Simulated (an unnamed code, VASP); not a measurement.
TiO2, level by level in two programs

```xyz
9
Lattice="2.9683 0.0000 0.0000 0.0002 4.7076 0.0000 1.4836 0.2424 7.0835" Properties=species:S:1:pos:R:3 pbc="T T T"
Ti    0.0111    0.0020    0.0050
Ti    1.4933    2.3377    2.2452
Ti    2.9797    2.6161    4.8486
O     1.4969    0.9041    0.9105
O     2.9795    1.5111    3.2009
O     1.4967    1.6498    5.7110
O     2.9804    3.3042    1.3825
O     1.4963    3.4427    3.8925
O     2.9811    4.0496    6.1826
```

Single points on this cell with VASP 6.6.1 and the unnamed code. Each row is one pair of runs. Alike in all rows: spin: off; VASP's potentials, cutoff: VASP PAW PBE potentials, release 64 (Ti_sv, O), 520 eV; the unnamed code's potentials, cutoff: unnamed-code PAW, 420 eV.

```csv
level,k mesh,smearing,"gap on the k mesh at the Fermi level (eV), VASP","gap on the k mesh at the Fermi level (eV), the unnamed code","least direct gap on the mesh (eV), VASP","least direct gap on the mesh (eV), the unnamed code","pressure (GPa), VASP","pressure (GPa), the unnamed code"
PBE,9 × 6 × 4,"gaussian, width 0.013 eV",2.24,2.27,2.30,2.32,4.4,3.7
PBE,9 × 6 × 4,"gaussian, width 0.014 eV",2.24,?,2.30,?,4.4,?
PBE,13 × 8 × 5,"fermi-dirac, width 0.05 eV",2.24,2.26,2.30,2.32,4.3,3.7
```

Question: Fill in what the unnamed code gave in row 2.

Answer: gap on the k mesh at the Fermi level (eV): 2.27; least direct gap on the mesh (eV): 2.32; pressure (GPa): 3.7.

Noted on the unnamed code's runs: odd divisions of the mesh miss points on the zone boundary, where band edges often lie, so the gap on the mesh can be too wide.

Wall times: PBE single point in the unnamed code (3 runs), 14 to 30 s each on 4 threads. They ran on various AMD EPYC and Arm Neoverse processors. The hosts were shared with other jobs. The unnamed code was a development build.
